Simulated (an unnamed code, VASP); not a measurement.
# NaH6Os2: VASP beside the unnamed code

The input INCAR:

```
ALGO = Normal
EDIFF = 1E-6
EDIFFG = -0.04
ENCUT = 600
GGA = PE
IBRION = 2
ISIF = 3
ISMEAR = 0
LASPH = T
LCHARG = F
LREAL = F
LWAVE = F
NELM = 80
NSW = 90
PREC = Accurate
SIGMA = 0.1
```

File KPOINTS:

```
k-points
0
Gamma
  6 6 6
```

Contents of POSCAR:

```
NaH6Os2
1.0
   -1.5377297400      3.2592324700      4.1446804100
    1.5377297400     -3.2592324700      4.1446804100
    1.5377297400      3.2592324700     -4.1446804100
Na H Os
1 6 2
Direct
    0.5000000000      0.0000000000      0.5000000000
    0.8609272800      0.5000000000      0.3609272800
    0.1390727200      0.5000000000      0.6390727200
    0.9612633600      0.6971430000      0.2641203600
    0.5669773500      0.3028570000      0.2641203600
    0.4330226500      0.6971430000      0.7358796400
    0.0387366400      0.3028570000      0.7358796400
    0.8453003800      0.8453003800      0.0000000000
    0.1546996200      0.1546996200      0.0000000000
```

Input for the unnamed code:

```yaml
crystal:
  lattice:
    - [-1.53772974, 3.25923247, 4.14468041]
    - [1.53772974, -3.25923247, 4.14468041]
    - [1.53772974, 3.25923247, -4.14468041]
  atoms:
    - { symbol: Na, position: [0.5, 0.0, 0.5] }
    - { symbol: H, position: [0.86092728, 0.5, 0.36092728] }
    - { symbol: H, position: [0.13907272, 0.5, 0.63907272] }
    - { symbol: H, position: [0.96126336, 0.697143, 0.26412036] }
    - { symbol: H, position: [0.56697735, 0.302857, 0.26412036] }
    - { symbol: H, position: [0.43302265, 0.697143, 0.73587964] }
    - { symbol: H, position: [0.03873664, 0.302857, 0.73587964] }
    - { symbol: Os, position: [0.84530038, 0.84530038, 0.0] }
    - { symbol: Os, position: [0.15469962, 0.15469962, 0.0] }
basis:
  ecutwfc: 420
kpoints:
  mp_grid: { grid: [6, 6, 6] }
hamiltonian:
  xc: pbe
scf:
  occupations: { method: gaussian, width: 0.1 }
  lower_state_search: "off"
output:
  forces: true
  stress: true
  eigenvalues: true
relax:
  adjacent_minimum: "off"
  f_tol: 0.04
  max_steps: 70
  cell: { stress_tol: 0.4 }
```

Change from the starting cell: species swapped into the SmCr2B6 type (Immm, No. 71).

Alike in both runs: task relaxation of cell and atoms; functional PBE; k mesh 6 × 6 × 6; occupations gaussian, width 0.1 eV; no spin polarisation.

```csv
,VASP,unnamed code
version,VASP 6.6.1,unnamed code
potentials or method,"VASP PAW PBE potentials, release 64 (Na_pv, H, Os), cutoff 600 eV","scalar-relativistic, plane waves, PAW"
valence electrons in the cell,29,47
```

VASP gave:

```
gap on the k mesh at the Fermi level, each at its own relaxed structure (eV)  : none
relaxed volume (Å³/atom)                                                      : 7.63
relaxed length of the cell vector where the two differ most in proportion (Å) : 5.587
```

Question: Estimate the unnamed code's values.

Answer: gap on the k mesh at the Fermi level, each at its own relaxed structure (eV): none; relaxed volume (Å³/atom): 7.48; relaxed length of the cell vector where the two differ most in proportion (Å): 5.521.

A gap of «none» marks a metal or a gap that the smearing closes. VASP's potentials hold 29 valence electrons a cell and the unnamed code's 47, so a difference there can come from the potentials and not from the codes.

The k mesh is coarse, so the values compare programs but aren't converged. Neither program's run includes spin-orbit coupling. Noted on VASP's run: the volume moved by over 15 %.

How long it took:

|  | VASP | unnamed code |
| --- | --- | --- |
| wall time | not given | 154 s |
| run on | 1 core | 1 thread |
| processor | Intel Xeon Platinum 8488C (Sapphire Rapids) | Intel Xeon at 2.5 GHz (Skylake/Cascade Lake) |
| launch command | `mpirun -np 1 vasp_std > vasp.out` | `dft run input.yaml --threads 1 --pin off --max-ram 2560MiB --backend cpu --events-out ev --progress --plain --runs-dir out` |

Each run was timed once on a host shared with other jobs, which can slow it. The unnamed code's time covers its whole relaxation, of 11 steps. The unnamed code was a development build. These times show the scale of the cost.
